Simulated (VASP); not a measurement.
# CoO (I4/mmm) in VASP: a series of runs

CoO is run at these levels: PBEsol, PBE; tasks: single point.

Everything below comes from runs of VASP 6.6.1. Logs are shortened: lines on timing, memory, paths and dates and some standing lists are left out, and cuts for length are marked.

### Step 1. The cell of the first run

The structure is tetragonal, space group I4/mmm (No. 139). Conventional cell: a = 3.016 Å, b = 3.016 Å, c = 4.214 Å, α = 90.00°, β = 90.00°, γ = 90.00°. Co (site symmetry 4/mmm) has 6 O at 2.11 to 2.13 Å within 2.8 Å. Within 2.8 Å of O (site symmetry 4/mmm) lie 6 Co at 2.11 to 2.13 Å.

### Step 2. Single point, PBEsol, collinear spin, ferromagnetic start

The input, INCAR:

```
SYSTEM = CoO
PREC = Accurate
ENCUT = 700
EDIFF = 1E-6
ISMEAR = -1
SIGMA = 0.05
LREAL = .FALSE.
LASPH = .TRUE.
NELM = 200
ALGO = Normal
ISIF = 2
LWAVE = .FALSE.
LCHARG = .TRUE.
ISPIN = 2
MAGMOM = 0.5 0
LORBIT = 11
NUPDOWN = 0.5
LMAXMIX = 4
GGA = PS
LELF = .TRUE.
LVHAR = .TRUE.
NBANDS = 22
GGA_COMPAT = .FALSE.
```

The input, KPOINTS:

```
Automatic mesh
0
G
  10 10 10
  0 0 0
```

The input, POSCAR:

```
CoO
1.0
   -1.5080000000      1.5080000000      2.1072475377
    1.5080000000     -1.5080000000      2.1072475377
    1.5080000000      1.5080000000     -2.1072475377
Co O
1 1
Direct
    0.0000000000      0.0000000000      0.0000000000
    0.5000000000      0.5000000000      0.0000000000
```

Potentials or basis: VASP PAW PBE potentials, release 64 (Co_sv, O).

Launch:

```bash
$ cat potpaw_PBE.64/Co_sv/POTCAR potpaw_PBE.64/O/POTCAR > POTCAR
$ mpirun -np 1 vasp_std > vasp.out
```

OUTCAR:

```text
SYSTEM = CoO
   PREC = Accurate
   ENCUT = 700
   EDIFF = 1E-6
   ISMEAR = -1
   LREAL = .FALSE.
   LASPH = .TRUE.
   NELM = 200
   ISIF = 2
   ISPIN = 2
   LORBIT = 11
   NUPDOWN = 0.5
   GGA = PS

 ion  position               nearest neighbor table
   1  0.000  0.000  0.000-   2 2.11   2 2.11   2 2.13   2 2.13   2 2.13   2 2.13
   2  0.500  0.500  0.000-   1 2.11   1 2.11   1 2.13   1 2.13   1 2.13   1 2.13

  LATTYP: Found a body centered tetragonal cell.
 ALAT       =     3.0160000000
 C/A-ratio  =     1.3973790038

  Lattice vectors:

 A1 = (  -1.5080000000,   1.5080000000,   2.1072475377)
 A2 = (   1.5080000000,  -1.5080000000,   2.1072475377)
 A3 = (   1.5080000000,   1.5080000000,  -2.1072475377)

Analysis of symmetry for initial positions (statically):
=====================================================================
 Subroutine PRICEL returns:
 Original cell was already a primitive cell.

 Routine SETGRP: Setting up the symmetry group for a
 body centered tetragonal supercell.

 Subroutine GETGRP returns: Found 16 space group operations
 (whereof 16 operations were pure point group operations)
 out of a pool of 16 trial point group operations.

The static configuration has the point symmetry D_4h.

Analysis of symmetry for dynamics (positions and initial velocities):
=====================================================================
 Subroutine PRICEL returns:
 Original cell was already a primitive cell.

 Routine SETGRP: Setting up the symmetry group for a
 body centered tetragonal supercell.

 Subroutine GETGRP returns: Found 16 space group operations
 (whereof 16 operations were pure point group operations)
 out of a pool of 16 trial point group operations.

The dynamic configuration has the point symmetry D_4h.

Analysis of structural, dynamic, and magnetic symmetry:
=====================================================================
 Subroutine PRICEL returns:
 Original cell was already a primitive cell.

 Routine SETGRP: Setting up the symmetry group for a
 body centered tetragonal supercell.

 Subroutine GETGRP returns: Found 16 space group operations
 (whereof 16 operations were pure point group operations)
 out of a pool of 16 trial point group operations.

The overall configuration has the point symmetry D_4h.

 Subroutine INISYM returns: Found 16 space group operations
 (whereof 16 operations are pure point group operations),
 and found     1 'primitive' translations

----------------------------------------------------------------------------------------

                                     Primitive cell

  volume of cell :      19.1681

  direct lattice vectors                    reciprocal lattice vectors
    -1.508000000  1.508000000  2.107247538     0.000000000  0.331564987  0.237276348
     1.508000000 -1.508000000  2.107247538     0.331564987  0.000000000  0.237276348
     1.508000000  1.508000000 -2.107247538     0.331564987  0.331564987  0.000000000

  length of vectors
     2.998102764  2.998102764  2.998102764     0.407719764  0.407719764  0.468903701

  position of ions in fractional coordinates (direct lattice)
     0.000000000  0.000000000  0.000000000
     0.500000000  0.500000000  0.000000000

  ion indices of the primitive-cell ions
   primitive index   ion index
                 1           1
                 2           2

----------------------------------------------------------------------------------------

 KPOINTS: Automatic mesh

Automatic generation of k-mesh.
 Grid dimensions read from file:
 generate k-points for:   10   10   10

 Generating k-lattice:

  Cartesian coordinates                     Fractional coordinates (reciprocal lattice)
     0.000000000  0.033156499  0.023727635     0.100000000  0.000000000 -0.000000000
     0.033156499  0.000000000  0.023727635     0.000000000  0.100000000 -0.000000000
     0.033156499  0.033156499  0.000000000     0.000000000  0.000000000  0.100000000

  Length of vectors
     0.040771976  0.040771976  0.046890370

  Shift w.r.t. Gamma in fractional coordinates (k-lattice)
     0.000000000  0.000000000  0.000000000

 Subroutine IBZKPT returns following result:
 ===========================================

 Found    102 irreducible k-points:

 Following reciprocal coordinates:
            Coordinates               Weight
  0.000000  0.000000  0.000000      1.000000
  0.100000  0.000000  0.000000      8.000000
  0.200000  0.000000  0.000000      8.000000
  0.300000  0.000000  0.000000      8.000000
  0.400000  0.000000  0.000000      8.000000
  0.500000  0.000000 -0.000000      4.000000
[... 16 lines left out ...]
  0.300000  0.300000  0.000000      8.000000
  0.400000  0.300000 -0.000000     16.000000
 [... further k-points ...]
   k-points           NKPTS =    102   k-points in BZ     NKDIM =    102   number of bands    NBANDS=     22
   number of dos      NEDOS =    301   number of ions     NIONS =      2
   total plane-waves  NPLWV =  21952
   dimension x,y,z NGX =    28 NGY =   28 NGZ =   28
   dimension x,y,z NGXF=    56 NGYF=   56 NGZF=   56
   ions per type =               1   1
   NGX,Y,Z   is equivalent  to a cutoff of  15.53, 15.53, 15.53 a.u.
   NGXF,Y,Z  is equivalent  to a cutoff of  31.05, 31.05, 31.05 a.u.
 SYSTEM =  CoO
   PREC   = accura    normal or accurate (medium, high low for compatibility)
   ISTART =      0    job   : 0-new  1-cont  2-samecut
   ICHARG =      2    charge: 1-file 2-atom 10-const
   ISPIN  =      2    spin polarized calculation?
   LNONCOLLINEAR =      F non collinear calculations
   LSORBIT =      F    spin-orbit coupling
   LASPH  =      T    aspherical Exc in radial PAW
   ENCUT  =  700.0 eV  51.45 Ry    7.17 a.u.   6.47  6.47  6.47*2*pi/ulx,y,z
   NELM   =    200;   NELMIN=  2; NELMDL= -5     # of ELM steps
   EDIFF  = 0.1E-05   stopping-criterion for ELM
   LREAL  =      F    real-space projection
   EDIFFG = 0.1E-04   stopping-criterion for IOM
   NSW    =      0    number of steps for IOM
   IBRION =     -1    ionic relax: 0-MD 1-quasi-New 2-CG
   NFREE  =      0    steps in history (QN), initial steepest desc. (CG)
   ISIF   =      2    stress and relaxation
   ISYM   =      2    0-nonsym 1-usesym 2-fastsym
   POTIM  = 0.5000    time-step for ionic-motion
   TEBEG  =    0.0;   TEEND  =   0.0 temperature during run
   PSTRESS=    0.0 pullay stress
   NELECT =      23.0000    total number of electrons
   NUPDOWN=       0.5000    fix difference up-down
   EMIN   =  10.00;   EMAX   =-10.00  energy-range for DOS
   EFERMI =   0.00;   METHOD = LEGACY
   ISMEAR =    -1;   SIGMA  =   0.05  broadening in eV -4-tet -1-fermi 0-gaus
   EFERMI_NEDOS =   21; number of points for ismear=-14 and -15
   IALGO  =     38    algorithm
   IMIX   =      4    mixing-type and parameters
     AMIX     =   0.40;   BMIX     =  1.00
     AMIX_MAG =   1.60;   BMIX_MAG =  1.00
  volume/ion in A,a.u.               =       9.58        64.68
  Fermi-wavevector in a.u.,A,eV,Ry     =   1.739635  3.287433 41.175699  3.026328
  Thomas-Fermi vector in A             =   2.812438
   LORBIT       =     11    0 simple, 1 ext, 2 COOP (PROOUT), +10 PAW based schemes
   GGA     = PS    functional components
   LHFCALC =     F    Hartree Fock is set to
   AEXX    =    0.0000 exact exchange contribution
   IVDW    =     0    specifies the selected vdW correction
   LEPSILON=     F    determine dielectric tensor
   LRPA    =     F    only Hartree local field effects (RPA)
 spin polarized calculation
  energy-cutoff  :      700.00
  volume of cell :       19.17
 maximum number of plane-waves:       845
 NGX is ok and might be reduce to    28

 number of electron      23.0000007 magnetization       0.5000001

 Free energy of the ion-electron system (eV)
  ---------------------------------------------------
  ext. energy  EPLUGINS =         0.00000000
  ---------------------------------------------------
  free energy    TOTEN  =       -13.61127468 eV

  energy without entropy =      -13.57829191  energy(sigma->0) =      -13.59478329

 E-fermi :   8.8062     XC(G=0): -13.0103

 val. band max:        8.8048324085   @ k =   0.5000   0.5000   0.2000
 cond. band min:       8.5071850875   @ k =   0.5000   0.3000  -0.0000
 fundamental gap:     -0.2976473210
 Fermi energy:         8.5026373917

 spin component 1

 k-point     1 :       0.0000    0.0000    0.0000
  band No.  band energies     occupation
      1     -85.9338      1.00000
      2     -49.3779      1.00000
      3     -49.3497      1.00000
      4     -49.3497      1.00000
      5     -11.6693      1.00000
      6       5.2821      1.00000
[... 14 lines left out ...]
     21      31.0278      0.00000
     22      33.6535      0.00000

 k-point     2 :       0.1000    0.0000    0.0000
  band No.  band energies     occupation
      1     -85.9334      1.00000
      2     -49.3799      1.00000
      3     -49.3521      1.00000
      4     -49.3500      1.00000
      5     -11.5665      1.00000
      6       4.5630      1.00000
[... 14 lines left out ...]
     21      31.9852      0.00000
     22      35.2271      0.00000

 k-point     3 :       0.2000    0.0000    0.0000
  band No.  band energies     occupation
      1     -85.9324      1.00000
      2     -49.3861      1.00000
      3     -49.3582      1.00000
      4     -49.3515      1.00000
      5     -11.2850      1.00000
      6       3.1776      1.00000
[... 14 lines left out ...]
     21      34.6904      0.00000
     22      37.6247      0.00000
[... 476 lines left out ...]
 k-point    23 :       0.3000    0.3000    0.0000
  band No.  band energies     occupation
      1     -85.9290      1.00000
      2     -49.4025      1.00000
      3     -49.3735      1.00000
      4     -49.3649      1.00000
      5     -10.3861      1.00000
      6       1.5600      1.00000
[... 14 lines left out ...]
     21      37.5643      0.00000
     22      39.4264      0.00000

 k-point    24 :       0.4000    0.3000   -0.0000
  band No.  band energies     occupation
      1     -85.9287      1.00000
      2     -49.4008      1.00000
      3     -49.3785      1.00000
      4     -49.3657      1.00000
      5     -10.3446      1.00000
      6       1.7958      1.00000
[... 14 lines left out ...]
     21      37.6140      0.00000
     22      39.1920      0.00000

 [... further k-points ...]

 spin component 2

 k-point     1 :       0.0000    0.0000    0.0000
  band No.  band energies     occupation
      1     -85.3347      1.00000
      2     -48.7963      1.00000
      3     -48.7607      1.00000
      4     -48.7607      1.00000
      5     -11.6642      1.00000
      6       5.2789      1.00000
[... 14 lines left out ...]
     21      31.2176      0.00000
     22      33.8983      0.00000

 k-point     2 :       0.1000    0.0000    0.0000
  band No.  band energies     occupation
      1     -85.3343      1.00000
      2     -48.7983      1.00000
      3     -48.7632      1.00000
      4     -48.7611      1.00000
      5     -11.5620      1.00000
      6       4.5808      1.00000
[... 14 lines left out ...]
     21      32.1409      0.00000
     22      35.4608      0.00000

 k-point     3 :       0.2000    0.0000    0.0000
  band No.  band energies     occupation
      1     -85.3333      1.00000
      2     -48.8044      1.00000
      3     -48.7698      1.00000
      4     -48.7626      1.00000
      5     -11.2822      1.00000
      6       3.2109      1.00000
[... 14 lines left out ...]
     21      34.7901      0.00000
     22      37.8443      0.00000
[... 476 lines left out ...]
 k-point    23 :       0.3000    0.3000    0.0000
  band No.  band energies     occupation
      1     -85.3298      1.00000
      2     -48.8210      1.00000
      3     -48.7853      1.00000
      4     -48.7770      1.00000
      5     -10.3856      1.00000
      6       1.6302      1.00000
[... 14 lines left out ...]
     21      37.6772      0.00000
     22      39.5992      0.00000

 k-point    24 :       0.4000    0.3000   -0.0000
  band No.  band energies     occupation
      1     -85.3295      1.00000
      2     -48.8194      1.00000
      3     -48.7907      1.00000
      4     -48.7775      1.00000
      5     -10.3425      1.00000
      6       1.8362      1.00000
[... 14 lines left out ...]
     21      37.7522      0.00000
     22      39.3745      0.00000

 [... further k-points ...]
[... 5 lines left out ...]
  --------------------------------------------------------------------------------------
  -------------------------------------------------------------------------------------
  Total       -3.2710595     -3.2710595     -3.2293754      0.0000000      0.0000000      0.0000000
  in kB     -273.4140344   -273.4140344   -269.9298352      0.0000000      0.0000000      0.0000000
  external PRESSURE =    -272.2526347 kB  Pullay stress =       0.0000000 kB

 VOLUME and BASIS-vectors are now :
 -----------------------------------------------------------------------------
  energy-cutoff  :      700.00
  volume of cell :       19.17
      direct lattice vectors                 reciprocal lattice vectors
    -1.508000000  1.508000000  2.107247538     0.000000000  0.331564987  0.237276348
     1.508000000 -1.508000000  2.107247538     0.331564987  0.000000000  0.237276348
     1.508000000  1.508000000 -2.107247538     0.331564987  0.331564987  0.000000000

 POSITION                                       TOTAL-FORCE (eV/Angst)
 -----------------------------------------------------------------------------------
      0.00000      0.00000      0.00000        -0.000000      0.000000      0.000000
      0.00000      0.00000      2.10725         0.000000     -0.000000     -0.000000
 -----------------------------------------------------------------------------------
    total drift:                                0.000000     -0.000000     -0.000000

  FREE ENERGIE OF THE ION-ELECTRON SYSTEM (eV)
  ---------------------------------------------------
  free  energy   TOTEN  =       -13.6112746757 eV

  energy  without entropy=      -13.5782919130  energy(sigma->0) =      -13.59478329

 total charge

# of ion       s       p       d       tot
------------------------------------------
    1        2.132   6.049   6.791  14.972
    2        1.549   3.342   0.000   4.892
--------------------------------------------------
tot          3.681   9.392   6.791  19.864

 magnetization (x)

# of ion       s       p       d       tot
------------------------------------------
    1        0.005   0.002   0.480   0.487
    2        0.012  -0.022   0.000  -0.009
--------------------------------------------------
tot          0.017  -0.019   0.480   0.477
```

Wall time 92 s (1 thread of Intel Xeon Platinum 8488C (Sapphire Rapids), shared host); peak memory 0.24 GiB.

Results:

| Item | Value |
| --- | --- |
| Free energy | -13.6113 eV |
| Pressure | -27.2 GPa |
| Net moment | 0.50 μB per cell |
| Site moments | Co +0.49; O -0.01 μB |
| Valence electrons inside the program's atomic spheres | Co 14.97; O 4.89 |

Stress tensor (GPa, compression positive):
```
-27.34   0.00   0.00
  0.00 -27.34   0.00
  0.00   0.00 -26.99
```

Caveat: the cell stands under tension; the PAW data sets were made with another functional, which shifts forces and pressure a little; the total moment is fixed, so each spin has its own Fermi level and the state may be an excited one; a cell with one magnetic atom can't hold antiferromagnetic order, which such compounds often take.

### Step 3. Single point, PBE, collinear spin, ferromagnetic start

The input, INCAR:

```
SYSTEM = CoO
PREC = Accurate ; ENCUT = 700
EDIFF = 1E-6 ; ISMEAR = -1
SIGMA = 0.05 ; LREAL = .FALSE.
LASPH = .TRUE. ; NELM = 200
ALGO = Normal ; ISIF = 2
LWAVE = .FALSE. ; LCHARG = .TRUE.
ISPIN = 2 ; MAGMOM = 2 0
LORBIT = 11 ; LMAXMIX = 4
GGA = PE ; LELF = .TRUE.
LVHAR = .TRUE. ; NBANDS = 22
GGA_COMPAT = .FALSE.
```

The input, KPOINTS:

```
regular mesh
0
G
  12 12 12
  0 0 0
```

POSCAR is that of step 2.

Potentials or basis: VASP PAW PBE potentials, release 64 (Co_sv, O).

Launch:

```bash
$ cat potpaw_PBE.64/Co_sv/POTCAR potpaw_PBE.64/O/POTCAR > POTCAR
$ mpirun -np 1 vasp_std > vasp.out
```

Wall time 6 min (1 thread of Intel Xeon Platinum 8375C at 2.90GHz (Ice Lake), shared host); peak memory 0.29 GiB.

It converged, with:

```yaml
Free_energy: -13.1475 eV
Pressure: -1.0 GPa
Net_moment: 2.91 μB per cell
Site_moments: Co +2.51; O +0.29 μB
Valence_electrons_inside_the_program's_atomic_spheres: Co 14.88; O 4.99
```

Stress tensor (GPa, compression positive):
```
-1.03  0.00  0.00
 0.00 -1.03  0.00
 0.00  0.00 -0.89
```

Levels at points of the mesh, in eV from the Fermi level:
Spin up:
```tsv
k point	band 10	band 11	band 12	band 13	band 14	band 15	band 16	band 17
(0.00, 0.00, 0.00)	-3.19	-3.14	-3.14	-3.00	0.97	16.79	18.07	18.07
(0.50, 0.00, 0.00)	-2.33	-1.80	0.07	0.14	5.01	9.36	13.27	13.55
(0.50, 0.50, 0.00)	-2.95	-2.41	-2.09	-2.01	5.84	9.76	11.69	15.71
(0.50, 0.50, 0.50)	-2.91	-2.42	-2.10	-2.10	5.85	9.91	11.57	15.66
```
Spin down:
| k point | band 6 | band 7 | band 8 | band 9 | band 10 | band 11 | band 12 | band 13 | band 14 | band 15 |
| --- | --- | --- | --- | --- | --- | --- | --- | --- | --- | --- |
| (0.00, 0.00, 0.00) | -2.69 | -2.64 | -2.64 | -1.13 | -1.13 | -1.10 | 0.05 | 0.10 | 1.52 | 16.68 |
| (0.50, 0.00, 0.00) | -7.71 | -4.74 | -4.70 | -0.15 | -0.10 | 0.18 | 2.72 | 2.76 | 5.30 | 10.14 |
| (0.50, 0.50, 0.00) | -6.52 | -3.96 | -3.85 | -2.27 | 0.11 | 0.15 | 0.54 | 1.04 | 6.70 | 10.23 |
| (0.50, 0.50, 0.50) | -6.50 | -3.94 | -3.94 | -2.28 | 0.14 | 0.14 | 0.61 | 1.01 | 6.70 | 10.36 |

Caveat: a cell with one magnetic atom can't hold antiferromagnetic order, which such compounds often take; semilocal functionals often make such compounds metallic where correlation or magnetic order opens a gap, which also shifts bond lengths.

### Step 4. Single point, PBE, collinear spin, ferromagnetic start

The input, INCAR:

```
PREC = Accurate ; ENCUT = 700
EDIFF = 1E-6 ; ISMEAR = -1
SIGMA = 0.05 ; LREAL = False
LASPH = True ; NELM = 200
ALGO = Normal ; ISIF = 2
LWAVE = False ; LCHARG = True
ISPIN = 2 ; MAGMOM = 1.71 0
LORBIT = 11 ; LMAXMIX = 4
GGA = PE ; LELF = True
LVHAR = True ; NBANDS = 22
GGA_COMPAT = False
```

The input, KPOINTS:

```
Automatic mesh
0
Gamma
  12 12 12
```

POSCAR is that of step 3.

Launch:

```bash
$ cat potpaw_PBE.64/Co_sv/POTCAR potpaw_PBE.64/O/POTCAR > POTCAR
$ mpirun -np 1 vasp_std > vasp.out
```

Wall time 15 min (1 thread of AMD EPYC, shared host); peak memory 0.26 GiB.

Results (log left out):

```
Free energy                                           : -13.1475 eV
Pressure                                              : -1.0 GPa
Net moment                                            : 2.91 μB per cell
Site moments                                          : Co +2.51; O +0.29 μB
Valence electrons inside the program's atomic spheres : Co 14.88; O 4.99
```

Stress tensor (GPa, compression positive):
```
-1.06  0.00  0.00
 0.00 -1.06  0.00
 0.00  0.00 -0.90
```

Levels at points of the mesh, in eV from the Fermi level:
Spin up:
```
           k point  band 11  band 12  band 13  band 14  band 15  band 16
(0.00, 0.00, 0.00)    -3.14    -3.14    -3.00     0.97    16.79    18.07
(0.50, 0.00, 0.00)    -1.80     0.07     0.14     5.01     9.36    13.27
(0.50, 0.50, 0.00)    -2.41    -2.09    -2.01     5.84     9.76    11.69
(0.50, 0.50, 0.50)    -2.42    -2.10    -2.10     5.85     9.91    11.57
```
Spin down:
| k point | band 6 | band 7 | band 8 | band 9 | band 10 | band 11 | band 12 | band 13 | band 14 | band 15 |
| --- | --- | --- | --- | --- | --- | --- | --- | --- | --- | --- |
| (0.00, 0.00, 0.00) | -2.69 | -2.64 | -2.64 | -1.13 | -1.13 | -1.10 | 0.05 | 0.10 | 1.52 | 16.68 |
| (0.50, 0.00, 0.00) | -7.71 | -4.74 | -4.70 | -0.15 | -0.10 | 0.18 | 2.72 | 2.76 | 5.30 | 10.14 |
| (0.50, 0.50, 0.00) | -6.52 | -3.96 | -3.85 | -2.27 | 0.11 | 0.15 | 0.54 | 1.04 | 6.70 | 10.23 |
| (0.50, 0.50, 0.50) | -6.50 | -3.94 | -3.94 | -2.28 | 0.14 | 0.14 | 0.61 | 1.01 | 6.70 | 10.36 |

Caveat: a cell with one magnetic atom can't hold antiferromagnetic order, which such compounds often take; semilocal functionals often make such compounds metallic where correlation or magnetic order opens a gap, which also shifts bond lengths.

[end of part 1 of 2]
